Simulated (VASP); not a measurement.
Ni: single point with PBEsol

The system is Ni.

```
CELL_PARAMETERS angstrom
2.44510 0.00000 0.00000
-1.22255 2.11752 0.00000
0.00000 0.00000 8.01004
ATOMIC_POSITIONS crystal
Ni 0.00000 0.00000 0.00000
Ni 0.00000 0.00000 0.50000
Ni 0.33333 0.66667 0.25000
Ni 0.66667 0.33333 0.75000
```

This isn't the form of Ni at room conditions, which is fcc.

| Quantity | Value |
| --- | --- |
| Program | VASP 6.6.1 |
| Task | single point |
| Functional | PBEsol |
| Potentials or basis | VASP PAW PBE potentials, release 64 (Ni) |
| Cutoff | 520 eV |
| k mesh | 19 × 19 × 5 |
| Occupations | fermi-dirac, width 0.1 eV |
| Spin | no spin polarisation |

```json
{
  "Pressure": "0.0 GPa",
  "Band gap on the k mesh": "zero (bands 20 and 21 overlap by 0.61 eV)"
}
```

Levels at points of the mesh, in eV from the Fermi level:
| k point | band 17 | band 18 | band 19 | band 20 | band 21 | band 22 | band 23 | band 24 |
| --- | --- | --- | --- | --- | --- | --- | --- | --- |
| (0.00, 0.00, 0.00) | -1.04 | -0.72 | -0.72 | -0.48 | -0.48 | -0.33 | -0.09 | -0.09 |

Wall time 65 s on 1 thread of Intel(R) Xeon(R) 6975P-C (Granite Rapids) (shared host), peak memory 0.22 GiB.

Caveat: the PAW data sets were made with another functional, which shifts forces and pressure a little; the run has no spin polarisation. Spin polarisation is off, so any magnetic state and its effect on volume and gap are missing.
